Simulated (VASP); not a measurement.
# Mg64O65 (a cell with a defect) in VASP: notebook

Mg64O65 (a cell with a defect) is run at these levels: PBE, HSE06; tasks: single point.

All numbers are computed with VASP 6.6.1; they aren't measurements. Logs are shortened: lines on timing, memory, paths and dates and some standing lists are left out, and cuts for length are marked.

## 1. The cell of the first run

The cell holds a defect, 129 atoms: a = 12.033 Å, b = 12.033 Å, c = 12.033 Å, α = 60.00°, β = 60.00°, γ = 60.00°.

## 2. Single point, PBE

INCAR reads:

```
ALGO = Normal
EDIFF = 1E-6
ENCUT = 520
GGA = PE
GGA_COMPAT = False
ISIF = 2
ISMEAR = -1
ISYM = -1
LASPH = True
LCHARG = False
LREAL = Auto
LWAVE = False
NBANDS = 329
NELECT = 520.0
NELM = 120
PREC = Accurate
SIGMA = 0.01
```

KPOINTS reads:

```
explicit points
1
Reciprocal
  0.25000000   0.25000000   0.25000000 1
```

POSCAR reads:

```
Mg64O65
1.0
    0.0000000000      8.5087624600      8.5087624600
    8.5087624600      0.0000000000      8.5087624600
    8.5087624600      8.5087624600      0.0000000000
Mg O
64 65
Direct
    0.0006972100      0.0037565200     -0.0011755400
    0.0002941800      0.0045470800      0.2461070600
    0.0000698700      0.0027533900      0.4983942800
    0.0000689800      0.0044002700      0.7508299600
    0.0017272300      0.2560177000     -0.0042949400
    0.0012531800      0.2527631100      0.2475873600
[... 121 lines left out ...]
    0.8679805200      0.8825018200      0.8793290600
    0.1251542500      0.6253273300      0.7266045500
```

Potentials or basis: VASP PAW PBE potentials, release 64 (Mg, O).

Launch:

```console
$ cat potpaw_PBE.64/Mg/POTCAR potpaw_PBE.64/O/POTCAR > POTCAR
$ mpirun -np 1 vasp_std > vasp.out
```

OUTCAR:

```text
EDIFF = 1E-6
   ENCUT = 520
   GGA = PE
   ISIF = 2
   ISMEAR = -1
   ISYM = -1
   LASPH = True
   LREAL = Auto
   NELECT = 520.0
   NELM = 120
   PREC = Accurate

 ion  position               nearest neighbor table
   1  0.001  0.004  0.999-  80 2.09  77 2.10  68 2.10 113 2.12 116 2.13 125 2.16  13 2.97   2 2.98
                            17 2.98   4 2.98  20 2.99  53 2.99  14 3.00   8 3.02   5 3.02  50 3.03
   2  0.000  0.005  0.246-  78 2.07  65 2.09 113 2.11  77 2.11 114 2.14 126 2.16  15 2.90  17 2.97
                             1 2.98  54 2.98  18 2.99   6 3.00   5 3.02  50 3.02   3 3.02  30 3.04
   3  0.000  0.003  0.498-  79 2.09  78 2.10  66 2.10 114 2.13 115 2.15 127 2.15  16 2.96  18 2.96
                            19 2.97  55 2.99  15 3.01   7 3.01   6 3.01   2 3.02  51 3.03   4 3.05
   4  0.000  0.004  0.751-  79 2.08  67 2.09 116 2.11  80 2.11 115 2.15 128 2.16  16 2.89  20 2.96
                            56 2.98   1 2.98  19 2.99   7 3.00   8 3.02  49 3.02  32 3.04   3 3.05
   5  0.002  0.256  0.996-  72 2.06 120 2.10 117 2.12  68 2.14  65 2.16 113 2.17  57 2.96  24 2.97
                             8 2.98  21 2.99  53 3.01   6 3.01  54 3.02   2 3.02   1 3.02  17 3.04
   6  0.001  0.253  0.248-  69 2.08 117 2.11  65 2.12 118 2.13  66 2.14 114 2.15  21 2.96  22 2.99
                            58 2.99  54 3.00   2 3.00  10 3.00   5 3.01  55 3.01   3 3.01   7 3.03
   7  0.001  0.252  0.500-  70 2.09 119 2.12  67 2.12 118 2.13  66 2.13 115 2.14  23 2.97  22 2.98
                             4 3.00  59 3.00  56 3.00  55 3.01   3 3.01  10 3.01   8 3.02   6 3.03
   8  0.002  0.256  0.749-  71 2.06 120 2.10 119 2.12  68 2.13  67 2.16 116 2.17  24 2.96  60 2.96
                             5 2.98  23 2.99  53 3.00   4 3.02   1 3.02  56 3.02   7 3.02  11 3.03
   9  0.012  0.512  0.985-  76 2.01 124 2.16  72 2.16  69 2.22 121 2.22 117 2.29 129 2.60  12 2.93
                            16 2.96  28 2.96  25 2.97  13 2.97  61 3.04  21 3.04  10 3.06  57 3.08
  10  0.001  0.502  0.249-  73 2.11  69 2.14 121 2.14 118 2.14  70 2.14 122 2.14  25 2.96  13 2.96
                            26 2.97  14 2.97  58 3.00   6 3.00  59 3.01   7 3.01  62 3.03  22 3.03
  11  0.007  0.507  0.497-  74 2.05 123 2.14  71 2.14 122 2.19  70 2.19 119 2.21  27 2.95  15 2.95
                            14 2.99  26 2.99  60 3.02   8 3.03  12 3.03  63 3.04  23 3.04  10 3.05
[... 98 lines left out ...]
  61  0.746  0.750  0.005- 124 2.08 105 2.09 109 2.11 121 2.11 112 2.15 128 2.16  16 2.89  58 2.96
                            33 2.98  62 2.98  57 2.99  45 3.00  46 3.02  49 3.02   9 3.04  64 3.05
  62  0.747  0.750  0.253- 121 2.09 122 2.10 106 2.10 110 2.12 109 2.13 125 2.16  13 2.97  63 2.98
                            59 2.98  61 2.98  58 2.99  34 2.99  14 3.00  46 3.02  47 3.02  50 3.03
  63  0.746  0.750  0.500- 123 2.07 107 2.09 110 2.11 122 2.11 111 2.14 126 2.16  15 2.90  59 2.97
                            62 2.98  35 2.98  60 2.99  48 3.00  47 3.02  50 3.02  64 3.02  11 3.04
  64  0.748  0.750  0.751- 124 2.09 123 2.10 108 2.10 111 2.13 112 2.15 127 2.15  16 2.96  60 2.96
                            57 2.97  36 2.99  15 3.01  45 3.01  48 3.01  63 3.02  51 3.03  61 3.05
  65  0.125  0.125  0.125-  21 2.09   2 2.09  17 2.12   6 2.12   5 2.16  18 2.16
  66  0.124  0.125  0.376-   3 2.10  22 2.10   7 2.13  18 2.13  19 2.14   6 2.14
  67  0.125  0.125  0.626-   4 2.09  23 2.09   7 2.12  20 2.13  19 2.16   8 2.16
  68  0.126  0.125  0.875-  24 2.10   1 2.10  17 2.13   8 2.13   5 2.14  20 2.14
  69  0.128  0.370  0.129-   6 2.08  22 2.09  21 2.11  10 2.14  25 2.15   9 2.22
  70  0.127  0.371  0.375-   7 2.09  22 2.10  23 2.11  10 2.14  26 2.15  11 2.19
  71  0.132  0.367  0.623-   8 2.06  23 2.07  24 2.10  11 2.14  27 2.15  12 2.30
  72  0.133  0.366  0.878-   5 2.06  21 2.08  24 2.09  28 2.15   9 2.16  12 2.23
  73  0.125  0.625  0.130-  14 2.06  26 2.06  29 2.11  10 2.11  13 2.12  25 2.12
  74  0.125  0.625  0.347-  14 1.94  26 1.94  11 2.05  30 2.05  15 2.40  27 2.40
  75  0.125  0.625  0.543-  15 1.81  27 1.82  31 1.98  12 1.98
  76  0.125  0.625  0.918-  13 1.89  25 1.89  32 2.01   9 2.01  16 2.62  28 2.62
  77  0.123  0.879  0.123-  17 2.09   1 2.10   2 2.11  29 2.14  14 2.15  30 2.19
  78  0.118  0.884  0.371-  18 2.06   2 2.07   3 2.10  30 2.14  15 2.15  31 2.30
  79  0.117  0.884  0.627-  19 2.06   4 2.08   3 2.09  16 2.15  32 2.16  31 2.23
  80  0.122  0.880  0.877-  20 2.08   1 2.09   4 2.11  29 2.14  13 2.15  32 2.22
  81  0.376  0.123  0.127-  21 2.11  34 2.11  33 2.11  22 2.13  37 2.14  18 2.17
[... 46 lines left out ...]
 128  0.868  0.883  0.879-  16 1.97  49 2.06  52 2.13   4 2.16  61 2.16  13 2.20
 129  0.125  0.625  0.727-  16 1.81  28 1.81  12 2.05  31 2.05   9 2.60  32 2.60

IMPORTANT INFORMATION: All symmetrisations will be switched off!
NOSYMM: (Re-)initialisation of all symmetry stuff for point group C_1.

----------------------------------------------------------------------------------------

                                     Primitive cell

  volume of cell :    1232.0524

  direct lattice vectors                    reciprocal lattice vectors
     0.000000000  8.508762460  8.508762460    -0.058762952  0.058762952  0.058762952
     8.508762460  0.000000000  8.508762460     0.058762952 -0.058762952  0.058762952
     8.508762460  8.508762460  0.000000000     0.058762952  0.058762952 -0.058762952

  length of vectors
    12.033207270 12.033207270 12.033207270     0.101780418  0.101780418  0.101780418

  position of ions in fractional coordinates (direct lattice)
     0.000697210  0.003756520  0.998824460
     0.000294180  0.004547080  0.246107060
     0.000069870  0.002753390  0.498394280
     0.000068980  0.004400270  0.750829960
     0.001727230  0.256017700  0.995705060
     0.001253180  0.252763110  0.247587360
[... 121 lines left out ...]
     0.867980520  0.882501820  0.879329060
     0.125154250  0.625327330  0.726604550

  ion indices of the primitive-cell ions
   primitive index   ion index
                 1           1
                 2           2
                 3           3
                 4           4
                 5           5
                 6           6
[... 65 lines left out ...]
                72          72
                73          73
   k-points           NKPTS =      1   k-points in BZ     NKDIM =      1   number of bands    NBANDS=    329
   number of dos      NEDOS =    301   number of ions     NIONS =    129
   total plane-waves  NPLWV = 729000
   dimension x,y,z NGX =    90 NGY =   90 NGZ =   90
   dimension x,y,z NGXF=   180 NGYF=  180 NGZF=  180
   ions per type =              64  65
   NGX,Y,Z   is equivalent  to a cutoff of  12.43, 12.43, 12.43 a.u.
   NGXF,Y,Z  is equivalent  to a cutoff of  24.87, 24.87, 24.87 a.u.
 SYSTEM =  unknown system
   PREC   = accura    normal or accurate (medium, high low for compatibility)
   ISTART =      0    job   : 0-new  1-cont  2-samecut
   ICHARG =      2    charge: 1-file 2-atom 10-const
   ISPIN  =      1    spin polarized calculation?
   LNONCOLLINEAR =      F non collinear calculations
   LSORBIT =      F    spin-orbit coupling
   LASPH  =      T    aspherical Exc in radial PAW
   ENCUT  =  520.0 eV  38.22 Ry    6.18 a.u.  22.37 22.37 22.37*2*pi/ulx,y,z
   NELM   =    120;   NELMIN=  2; NELMDL= -5     # of ELM steps
   EDIFF  = 0.1E-05   stopping-criterion for ELM
   LREAL  =      T    real-space projection
   EDIFFG = 0.1E-04   stopping-criterion for IOM
   NSW    =      0    number of steps for IOM
   IBRION =     -1    ionic relax: 0-MD 1-quasi-New 2-CG
   NFREE  =      0    steps in history (QN), initial steepest desc. (CG)
   ISIF   =      2    stress and relaxation
   ISYM   =     -1    0-nonsym 1-usesym 2-fastsym
   POTIM  = 0.5000    time-step for ionic-motion
   TEBEG  =    0.0;   TEEND  =   0.0 temperature during run
   PSTRESS=    0.0 pullay stress
   NELECT =     520.0000    total number of electrons
   NUPDOWN=      -1.0000    fix difference up-down
   EMIN   =  10.00;   EMAX   =-10.00  energy-range for DOS
   EFERMI =   0.00;   METHOD = LEGACY
   ISMEAR =    -1;   SIGMA  =   0.01  broadening in eV -4-tet -1-fermi 0-gaus
   EFERMI_NEDOS =   21; number of points for ismear=-14 and -15
   IALGO  =     38    algorithm
   IMIX   =      4    mixing-type and parameters
     AMIX     =   0.40;   BMIX     =  1.00
     AMIX_MAG =   1.60;   BMIX_MAG =  1.00
  volume/ion in A,a.u.               =       9.55        64.45
  Fermi-wavevector in a.u.,A,eV,Ry     =   1.228003  2.320590 20.517479  1.507992
  Thomas-Fermi vector in A             =   2.362945
   LORBIT       =      0    0 simple, 1 ext, 2 COOP (PROOUT), +10 PAW based schemes
   GGA     = PE    functional components
   LHFCALC =     F    Hartree Fock is set to
   AEXX    =    0.0000 exact exchange contribution
   IVDW    =     0    specifies the selected vdW correction
   LEPSILON=     F    determine dielectric tensor
   LRPA    =     F    only Hartree local field effects (RPA)
 non-spin polarized calculation
  energy-cutoff  :      520.00
  volume of cell :     1232.05
 maximum number of plane-waves:     33196
 NGX is ok and might be reduce to    90

 number of electron     519.9999974 magnetization

 Free energy of the ion-electron system (eV)
  ---------------------------------------------------
  ext. energy  EPLUGINS =         0.00000000
  ---------------------------------------------------
  free energy    TOTEN  =      -751.14390496 eV

  energy without entropy =     -751.14390496  energy(sigma->0) =     -751.14390496

 E-fermi :   6.7881     XC(G=0): -10.9849

 val. band max:        6.4821658927   @ k =   0.2500   0.2500   0.2500
 cond. band min:       7.7279558749   @ k =   0.2500   0.2500   0.2500
 fundamental gap:      1.2457899822
 Fermi energy:         6.7881209670

 k-point     1 :       0.2500    0.2500    0.2500
  band No.  band energies     occupation
      1     -14.1751      2.00000
      2     -13.9042      2.00000
      3     -13.7594      2.00000
      4     -13.7082      2.00000
      5     -13.6854      2.00000
      6     -13.6633      2.00000
[... 264 lines left out ...]
    271      10.3225      0.00000
    272      10.3562      0.00000
 [bands above 272 left out]

------------------------ aborting loop because EDIFF is reached ----------------------------------------

  FORCE on cell =-STRESS in cart. coord.  units (eV):
  Direction    XX          YY          ZZ          XY          YZ          ZX
  --------------------------------------------------------------------------------------
  -------------------------------------------------------------------------------------
  Total       43.1992346     43.1920569     19.2476709      3.8654256     -0.6185978     -0.6151957
  in kB       56.1768574     56.1675233     25.0299264      5.0266507     -0.8044328     -0.8000086
  external PRESSURE =      45.7914357 kB  Pullay stress =       0.0000000 kB

 VOLUME and BASIS-vectors are now :
 -----------------------------------------------------------------------------
  energy-cutoff  :      520.00
  volume of cell :     1232.05
      direct lattice vectors                 reciprocal lattice vectors
     0.000000000  8.508762460  8.508762460    -0.058762952  0.058762952  0.058762952
     8.508762460  0.000000000  8.508762460     0.058762952 -0.058762952  0.058762952
     8.508762460  8.508762460  0.000000000     0.058762952  0.058762952 -0.058762952

 POSITION                                       TOTAL-FORCE (eV/Angst)
 -----------------------------------------------------------------------------------
      8.53072      8.50469      0.03790        -0.004592      0.003920      0.004211
      2.13276      2.09657      0.04119        -0.003962      0.005136      0.003837
      4.26415      4.24131      0.02402        -0.004078      0.003024     -0.000261
      6.42607      6.38922      0.03803        -0.003753      0.002675      0.002210
     10.65061      8.48691      2.19309        -0.003854      0.006063      0.003640
      4.25736      2.11733      2.16136        -0.000705      0.002844      0.001912
[... 121 lines left out ...]
     14.99100     14.86744     14.89444         0.012673     -0.008658     -0.000308
     11.50327      7.24741      6.38567        -0.044737     -0.018794      0.007862
 -----------------------------------------------------------------------------------
    total drift:                               -0.004201      0.000862      0.024382

  FREE ENERGIE OF THE ION-ELECTRON SYSTEM (eV)
  ---------------------------------------------------
  free  energy   TOTEN  =      -751.1439049575 eV

  energy  without entropy=     -751.1439049575  energy(sigma->0) =     -751.14390496
```

Run time: 29 min. Hardware: 1 thread of Intel Xeon Platinum 8259CL at 2.50GHz (Skylake/Cascade Lake), shared host; peak memory 1.4 GiB.

What came out:

```
Free energy   : -751.1439 eV
Largest force : 0.049 eV/Å
```

Forces on the atoms (eV/Å):
```
Mg  -0.005  0.004  0.004
Mg  -0.004  0.005  0.004
Mg  -0.004  0.003  0.000
Mg  -0.004  0.003  0.002
Mg  -0.004  0.006  0.004
Mg  -0.001  0.003  0.002
Mg  -0.001  0.001  0.002
Mg  -0.005  0.002  0.004
Mg   0.003  0.002  0.008
Mg   0.000  0.000  0.011
Mg   0.004  0.003  0.017
Mg  -0.001  0.000  0.016
Mg  -0.005  0.004 -0.002
Mg  -0.004  0.006  0.001
Mg   0.014  0.004  0.001
Mg   0.006  0.012  0.000
Mg   0.001 -0.002 -0.003
Mg   0.002 -0.005 -0.006
Mg   0.004 -0.006 -0.005
Mg   0.005 -0.001 -0.003
Mg   0.003 -0.004 -0.004
Mg   0.004 -0.005 -0.007
Mg   0.004 -0.003 -0.006
Mg   0.004 -0.004  0.000
Mg   0.007 -0.008 -0.002
Mg   0.007 -0.005  0.001
Mg   0.016  0.010  0.001
Mg   0.019 -0.008 -0.001
Mg   0.000 -0.001 -0.012
Mg   0.002  0.002 -0.014
Mg  -0.002 -0.001 -0.015
Mg   0.002  0.000 -0.012
Mg  -0.002 -0.001 -0.001
Mg  -0.002 -0.001 -0.001
Mg   0.001  0.003 -0.001
Mg   0.000  0.001  0.000
Mg  -0.004 -0.002 -0.001
Mg   0.002  0.003 -0.001
Mg   0.002  0.007 -0.001
Mg  -0.007  0.001 -0.001
Mg   0.004 -0.005  0.005
Mg   0.005 -0.005  0.005
Mg   0.004 -0.005  0.001
Mg   0.003 -0.004  0.004
Mg  -0.002  0.001 -0.002
Mg  -0.005  0.002 -0.005
Mg  -0.006  0.003 -0.004
Mg  -0.002  0.005 -0.002
Mg  -0.004 -0.004  0.000
Mg   0.002  0.003 -0.001
Mg   0.005  0.003 -0.002
Mg   0.000 -0.004 -0.001
Mg  -0.001 -0.001  0.000
Mg   0.002  0.003  0.002
Mg   0.000  0.001 -0.001
Mg  -0.002 -0.001  0.000
Mg   0.006 -0.003  0.005
Mg   0.003 -0.001  0.003
Mg   0.001 -0.001  0.004
Mg   0.001 -0.004  0.005
Mg  -0.005  0.003 -0.002
Mg  -0.005  0.004 -0.007
Mg  -0.003  0.004 -0.004
Mg  -0.003  0.004  0.001
O    0.001  0.002  0.001
O   -0.002  0.002  0.005
O   -0.004  0.000  0.000
O   -0.002  0.000  0.002
O   -0.002  0.006  0.002
O   -0.007  0.004  0.000
O   -0.007  0.002  0.000
O    0.001  0.004 -0.002
O   -0.007 -0.004  0.005
O    0.008  0.014 -0.008
O    0.001  0.021 -0.003
O   -0.026 -0.017  0.015
O    0.002 -0.008  0.003
O    0.002 -0.007  0.007
O    0.000  0.001  0.004
O    0.003 -0.001  0.002
O    0.006  0.003  0.002
O    0.000  0.000  0.002
O   -0.002 -0.005  0.000
O    0.006 -0.001 -0.001
O   -0.001  0.005 -0.002
O   -0.008  0.002  0.001
O   -0.009  0.007 -0.002
O   -0.009  0.008  0.000
O   -0.009  0.004  0.000
O   -0.010  0.002  0.000
O    0.001  0.002 -0.003
O   -0.003  0.003 -0.001
O    0.002 -0.001  0.001
O    0.008  0.003  0.000
O   -0.001 -0.003 -0.004
O    0.001 -0.001  0.000
O    0.005  0.004  0.001
O   -0.004 -0.006  0.003
O   -0.002 -0.003 -0.002
O    0.004  0.003  0.006
O   -0.002  0.003 -0.004
O   -0.003 -0.005  0.000
O    0.006  0.003 -0.001
O   -0.002  0.004 -0.001
O    0.000  0.002  0.000
O   -0.001  0.002  0.004
O   -0.003 -0.002 -0.002
O   -0.002  0.001  0.002
O    0.005  0.005  0.002
O    0.002 -0.002  0.004
O   -0.003 -0.002  0.000
O    0.001  0.003 -0.001
O    0.005 -0.004 -0.006
O   -0.004 -0.005  0.000
O    0.005  0.004  0.000
O    0.005 -0.003 -0.002
O   -0.003 -0.006  0.002
O    0.000 -0.002  0.000
O    0.000 -0.002 -0.002
O    0.004 -0.002 -0.002
O    0.005  0.000 -0.002
O    0.002 -0.006 -0.003
O    0.003 -0.006 -0.003
O    0.002  0.001 -0.008
O    0.006 -0.002 -0.002
O    0.003 -0.011  0.001
O    0.008 -0.011 -0.001
O    0.013 -0.009  0.000
O   -0.045 -0.019  0.008
```

Caveat: the cell carries a net charge on a neutralising background, which shifts energy and pressure; the cell is charged against a uniform background, so pressure and absolute levels hang on convention.

[end of part 1 of 2]
